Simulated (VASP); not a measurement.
# Mo3F (Pm-3n) in VASP: single point with r2SCAN

Aim: the single point of Mo3F with r2SCAN.

All numbers are computed with VASP 6.6.1; they aren't measurements. Logs are shortened: lines on timing, memory, paths and dates and some standing lists are left out, and cuts for length are marked.

## Step 1: The cell of the first run

It takes space group Pm-3n (No. 223, cubic). Conventional cell: a = 4.838 Å, b = 4.838 Å, c = 4.838 Å, α = 90.00°, β = 90.00°, γ = 90.00°. Within 3.6 Å of F (site symmetry m-3) lie 12 Mo at 2.70 Å. Mo (site symmetry -4m2) has 10 Mo at 2.42 to 2.96 Å and 4 F at 2.70 Å within 3.2 Å.

## Step 2: Single point, r2SCAN

POSCAR

```
Mo3F
1.0
    4.8382010000      0.0000000000      0.0000000000
    0.0000000000      4.8382010000      0.0000000000
    0.0000000000      0.0000000000      4.8382010000
F Mo
2 6
Direct
    0.0000000000      0.0000000000      0.0000000000
    0.5000000000      0.5000000000      0.5000000000
    0.2500000000      0.0000000000      0.5000000000
    0.5000000000      0.7500000000      0.0000000000
    0.7500000000      0.0000000000      0.5000000000
    0.5000000000      0.2500000000      0.0000000000
    0.0000000000      0.5000000000      0.7500000000
    0.0000000000      0.5000000000      0.2500000000
```

INCAR.step1

```
SYSTEM = Mo3F
PREC     = Accurate       ! precision mode
ENCUT    = 660            ! plane-wave cutoff, eV
ISMEAR   = 1              ! smearing method
SIGMA    = 0.0318         ! smearing width, eV
LREAL    = .False.        ! projectors in reciprocal space
LASPH    = .True.         ! aspherical terms in the spheres
NELM     = 120            ! most SCF steps
NBANDS   = 59             ! bands
GGA      = PE             ! functional
ALGO     = Normal         ! electronic algorithm
EDIFF    = 1E-5           ! SCF threshold, eV
LWAVE    = .True.         ! write WAVECAR
LCHARG   = .False.        ! write CHGCAR
GGA_COMPAT= .False.
```

INCAR.step2

```
SYSTEM = Mo3F
PREC     = Accurate       ! precision mode
ENCUT    = 660            ! plane-wave cutoff, eV
EDIFF    = 1E-6           ! SCF threshold, eV
ISMEAR   = 1              ! smearing method
SIGMA    = 0.0318         ! smearing width, eV
LREAL    = .False.        ! projectors in reciprocal space
LASPH    = .True.         ! aspherical terms in the spheres
NELM     = 120            ! most SCF steps
ALGO     = Normal         ! electronic algorithm
ISIF     = 2              ! what is computed and relaxed
LWAVE    = .False.        ! write WAVECAR
LCHARG   = .False.        ! write CHGCAR
METAGGA  = R2SCAN         ! meta-GGA
LMIXTAU  = .True.       
NBANDS   = 59             ! bands
ISTART   = 1            
GGA_COMPAT= .False.
```

KPOINTS

```
Automatic mesh
0
Gamma
  5 5 5
  0 0 0
```

Potentials or basis: VASP PAW PBE potentials, release 64 (F, Mo_sv).

On the command line:

```sh
$ cat potpaw_PBE.64/F/POTCAR potpaw_PBE.64/Mo_sv/POTCAR > POTCAR
$ cp INCAR.step1 INCAR
$ mpirun -np 1 vasp_std > vasp.out
$ cp INCAR.step2 INCAR
$ mpirun -np 1 vasp_std > vasp.out
```

OUTCAR:

```text
SYSTEM = Mo3F
   PREC = Accurate
   ENCUT = 660
   EDIFF = 1E-6
   ISMEAR = 1
   LREAL = .False.
   LASPH = .True.
   NELM = 120
   ISIF = 2
   METAGGA = R2SCAN
   ISTART = 1

 ion  position               nearest neighbor table
   1  0.000  0.000  0.000-
   2  0.500  0.500  0.500-
   3  0.250  0.000  0.500-   5 2.42   5 2.42   6 2.96   7 2.96   8 2.96   4 2.96   6 2.96   7 2.96
                             8 2.96   4 2.96
   4  0.500  0.750  0.000-   6 2.42   6 2.42   3 2.96   7 2.96   8 2.96   3 2.96   5 2.96   5 2.96
                             7 2.96   8 2.96
   5  0.750  0.000  0.500-   3 2.42   3 2.42   6 2.96   7 2.96   8 2.96   4 2.96   6 2.96   7 2.96
                             8 2.96   4 2.96
   6  0.500  0.250  0.000-   4 2.42   4 2.42   5 2.96   7 2.96   8 2.96   3 2.96   5 2.96   3 2.96
                             7 2.96   8 2.96
   7  0.000  0.500  0.750-   8 2.42   8 2.42   5 2.96   6 2.96   3 2.96   4 2.96   3 2.96   5 2.96
                             4 2.96   6 2.96
   8  0.000  0.500  0.250-   7 2.42   7 2.42   5 2.96   6 2.96   3 2.96   4 2.96   3 2.96   5 2.96
                             4 2.96   6 2.96

  LATTYP: Found a simple cubic cell.
 ALAT       =     4.8382010000

  Lattice vectors:

 A1 = (   4.8382010000,   0.0000000000,   0.0000000000)
 A2 = (   0.0000000000,   4.8382010000,   0.0000000000)
 A3 = (   0.0000000000,   0.0000000000,   4.8382010000)

Analysis of symmetry for initial positions (statically):
=====================================================================
 Subroutine PRICEL returns:
 Original cell was already a primitive cell.

 Routine SETGRP: Setting up the symmetry group for a
 simple cubic supercell.

 Subroutine GETGRP returns: Found 48 space group operations
 (whereof 24 operations were pure point group operations)
 out of a pool of 48 trial point group operations.

The static configuration has the point symmetry T_h .
 The point group associated with its full space group is O_h .

Analysis of symmetry for dynamics (positions and initial velocities):
=====================================================================
 Subroutine PRICEL returns:
 Original cell was already a primitive cell.

 Routine SETGRP: Setting up the symmetry group for a
 simple cubic supercell.

 Subroutine GETGRP returns: Found 48 space group operations
 (whereof 24 operations were pure point group operations)
 out of a pool of 48 trial point group operations.

The dynamic configuration has the point symmetry T_h .
 The point group associated with its full space group is O_h .

 Subroutine INISYM returns: Found 48 space group operations
 (whereof 24 operations are pure point group operations),
 and found     1 'primitive' translations

----------------------------------------------------------------------------------------

                                     Primitive cell

  volume of cell :     113.2535

  direct lattice vectors                    reciprocal lattice vectors
     4.838201000  0.000000000  0.000000000     0.206688395  0.000000000  0.000000000
     0.000000000  4.838201000  0.000000000     0.000000000  0.206688395  0.000000000
     0.000000000  0.000000000  4.838201000     0.000000000  0.000000000  0.206688395

  length of vectors
     4.838201000  4.838201000  4.838201000     0.206688395  0.206688395  0.206688395

  position of ions in fractional coordinates (direct lattice)
     0.000000000  0.000000000  0.000000000
     0.500000000  0.500000000  0.500000000
     0.250000000  0.000000000  0.500000000
     0.500000000  0.750000000  0.000000000
     0.750000000  0.000000000  0.500000000
     0.500000000  0.250000000  0.000000000
     0.000000000  0.500000000  0.750000000
     0.000000000  0.500000000  0.250000000

  ion indices of the primitive-cell ions
   primitive index   ion index
                 1           1
                 2           2
                 3           3
                 4           4
                 5           5
                 6           6
                 7           7
                 8           8

----------------------------------------------------------------------------------------

 KPOINTS: Automatic mesh

Automatic generation of k-mesh.
 Grid dimensions read from file:
 generate k-points for:    5    5    5

 Generating k-lattice:

  Cartesian coordinates                     Fractional coordinates (reciprocal lattice)
     0.041337679  0.000000000  0.000000000     0.200000000  0.000000000  0.000000000
     0.000000000  0.041337679  0.000000000     0.000000000  0.200000000  0.000000000
     0.000000000  0.000000000  0.041337679     0.000000000  0.000000000  0.200000000

  Length of vectors
     0.041337679  0.041337679  0.041337679

  Shift w.r.t. Gamma in fractional coordinates (k-lattice)
     0.000000000  0.000000000  0.000000000

 Subroutine IBZKPT returns following result:
 ===========================================

 Found     10 irreducible k-points:

 Following reciprocal coordinates:
            Coordinates               Weight
  0.000000  0.000000  0.000000      1.000000
  0.200000  0.000000  0.000000      6.000000
  0.400000  0.000000  0.000000      6.000000
  0.200000  0.200000  0.000000     12.000000
  0.400000  0.200000  0.000000     24.000000
  0.400000  0.400000  0.000000     12.000000
  0.200000  0.200000  0.200000      8.000000
  0.400000  0.200000  0.200000     24.000000
  0.400000  0.400000  0.200000     24.000000
  0.400000  0.400000  0.400000      8.000000
   k-points           NKPTS =     10   k-points in BZ     NKDIM =     10   number of bands    NBANDS=     59
   number of dos      NEDOS =    301   number of ions     NIONS =      8
   total plane-waves  NPLWV =  74088
   dimension x,y,z NGX =    42 NGY =   42 NGZ =   42
   dimension x,y,z NGXF=    84 NGYF=   84 NGZF=   84
   ions per type =               2   6
   NGX,Y,Z   is equivalent  to a cutoff of  14.43, 14.43, 14.43 a.u.
   NGXF,Y,Z  is equivalent  to a cutoff of  28.86, 28.86, 28.86 a.u.
 SYSTEM =  Mo3F
   PREC   = accura    normal or accurate (medium, high low for compatibility)
   ISTART =      1    job   : 0-new  1-cont  2-samecut
   ICHARG =      0    charge: 1-file 2-atom 10-const
   ISPIN  =      1    spin polarized calculation?
   LNONCOLLINEAR =      F non collinear calculations
   LSORBIT =      F    spin-orbit coupling
   LASPH  =      T    aspherical Exc in radial PAW
   ENCUT  =  660.0 eV  48.51 Ry    6.96 a.u.  10.13 10.13 10.13*2*pi/ulx,y,z
   NELM   =    120;   NELMIN=  2; NELMDL=  0     # of ELM steps
   EDIFF  = 0.1E-05   stopping-criterion for ELM
   LREAL  =      F    real-space projection
   EDIFFG = 0.1E-04   stopping-criterion for IOM
   NSW    =      0    number of steps for IOM
   IBRION =     -1    ionic relax: 0-MD 1-quasi-New 2-CG
   NFREE  =      0    steps in history (QN), initial steepest desc. (CG)
   ISIF   =      2    stress and relaxation
   ISYM   =      2    0-nonsym 1-usesym 2-fastsym
   POTIM  = 0.5000    time-step for ionic-motion
   TEBEG  =    0.0;   TEEND  =   0.0 temperature during run
   PSTRESS=    0.0 pullay stress
   NELECT =      98.0000    total number of electrons
   NUPDOWN=      -1.0000    fix difference up-down
   EMIN   =  10.00;   EMAX   =-10.00  energy-range for DOS
   EFERMI =   0.00;   METHOD = LEGACY
   ISMEAR =     1;   SIGMA  =   0.03  broadening in eV -4-tet -1-fermi 0-gaus
   EFERMI_NEDOS =   21; number of points for ismear=-14 and -15
   IALGO  =     38    algorithm
   IMIX   =      4    mixing-type and parameters
     AMIX     =   0.40;   BMIX     =  1.00
     AMIX_MAG =   1.60;   BMIX_MAG =  1.00
  volume/ion in A,a.u.               =      14.16        95.53
  Fermi-wavevector in a.u.,A,eV,Ry     =   1.560030  2.948029 33.112412  2.433694
  Thomas-Fermi vector in A             =   2.663302
   LORBIT       =      0    0 simple, 1 ext, 2 COOP (PROOUT), +10 PAW based schemes
   METAGGA = R2SCAN    functional components
   LHFCALC =     F    Hartree Fock is set to
   AEXX    =    0.0000 exact exchange contribution
   IVDW    =     0    specifies the selected vdW correction
   LEPSILON=     F    determine dielectric tensor
   LRPA    =     F    only Hartree local field effects (RPA)
 non-spin polarized calculation
 Methfessel and Paxton  Order N= 1 SIGMA  =   0.03
  energy-cutoff  :      660.00
  volume of cell :      113.25
 maximum number of plane-waves:      4385
 NGX is ok and might be reduce to    42

 number of electron      97.9999985 magnetization

 Free energy of the ion-electron system (eV)
  ---------------------------------------------------
  ext. energy  EPLUGINS =         0.00000000
  ---------------------------------------------------
  free energy    TOTEN  =      -158.97938616 eV

  energy without entropy =     -158.97860735  energy(sigma->0) =     -158.97912656

 E-fermi :  10.7926     XC(G=0): -13.8181

 val. band max:       10.7755450134   @ k =   0.4000   0.4000   0.2000
 cond. band min:      10.7997862622   @ k =   0.4000   0.4000   0.4000
 fundamental gap:      0.0242412488
 Fermi energy:        10.7926470840

 k-point     1 :       0.0000    0.0000    0.0000
  band No.  band energies     occupation
      1     -52.2264      2.00000
      2     -52.0818      2.00000
      3     -52.0818      2.00000
      4     -51.6847      2.00000
      5     -51.6847      2.00000
      6     -51.6847      2.00000
[... 51 lines left out ...]
     58      14.3025      0.00000
     59      14.3065      0.00000

 k-point     2 :       0.2000    0.0000    0.0000
  band No.  band energies     occupation
      1     -52.2055      2.00000
      2     -52.0924      2.00000
      3     -52.0528      2.00000
      4     -51.7278      2.00000
      5     -51.6847      2.00000
      6     -51.6847      2.00000
[... 485 lines left out ...]
     58      12.9612      0.00000
     59      13.1151      0.00000

 k-point    10 :       0.4000    0.4000    0.4000
  band No.  band energies     occupation
      1     -52.0009      2.00000
      2     -51.9723      2.00000
      3     -51.9723      2.00000
      4     -51.8474      2.00000
      5     -51.8474      2.00000
      6     -51.8326      2.00000
[... 51 lines left out ...]
     58      12.7637      0.00000
     59      12.8629      0.00000

------------------------ aborting loop because EDIFF is reached ----------------------------------------

  FORCE on cell =-STRESS in cart. coord.  units (eV):
  Direction    XX          YY          ZZ          XY          YZ          ZX
  --------------------------------------------------------------------------------------
  -------------------------------------------------------------------------------------
  Total        1.9020212      1.9020212      1.9020212     -0.0000000      0.0000000     -0.0000000
  in kB       26.9075533     26.9075533     26.9075533     -0.0000000      0.0000000     -0.0000000
  external PRESSURE =      26.9075533 kB  Pullay stress =       0.0000000 kB

 VOLUME and BASIS-vectors are now :
 -----------------------------------------------------------------------------
  energy-cutoff  :      660.00
  volume of cell :      113.25
      direct lattice vectors                 reciprocal lattice vectors
     4.838201000  0.000000000  0.000000000     0.206688395  0.000000000  0.000000000
     0.000000000  4.838201000  0.000000000     0.000000000  0.206688395  0.000000000
     0.000000000  0.000000000  4.838201000     0.000000000  0.000000000  0.206688395

 POSITION                                       TOTAL-FORCE (eV/Angst)
 -----------------------------------------------------------------------------------
      0.00000      0.00000      0.00000        -0.000000      0.000000      0.000000
      2.41910      2.41910      2.41910        -0.000000      0.000000      0.000000
      1.20955      0.00000      2.41910         0.000000      0.000000      0.000000
      2.41910      3.62865      0.00000        -0.000000      0.000000     -0.000000
      3.62865      0.00000      2.41910        -0.000000     -0.000000     -0.000000
      2.41910      1.20955      0.00000        -0.000000     -0.000000     -0.000000
      0.00000      2.41910      3.62865        -0.000000     -0.000000      0.000000
      0.00000      2.41910      1.20955         0.000000      0.000000     -0.000000
 -----------------------------------------------------------------------------------
    total drift:                                0.000000     -0.000000     -0.000000

  FREE ENERGIE OF THE ION-ELECTRON SYSTEM (eV)
  ---------------------------------------------------
  free  energy   TOTEN  =      -158.9793861645 eV

  energy  without entropy=     -158.9786073541  energy(sigma->0) =     -158.97912656
```

Wall time 5.9 min (1 thread of Intel Xeon (Emerald Rapids), shared host); peak memory 0.32 GiB.

What came out:

```
Free energy            : -158.9794 eV
Pressure               : 2.7 GPa
Band gap on the k mesh : zero (bands 49 and 50 overlap by 0.32 eV)
```

Caveat: the PAW data sets were made with another functional, which shifts forces and pressure a little.

The gap in the log of VASP goes by the Fermi energy; the results here count the filled bands.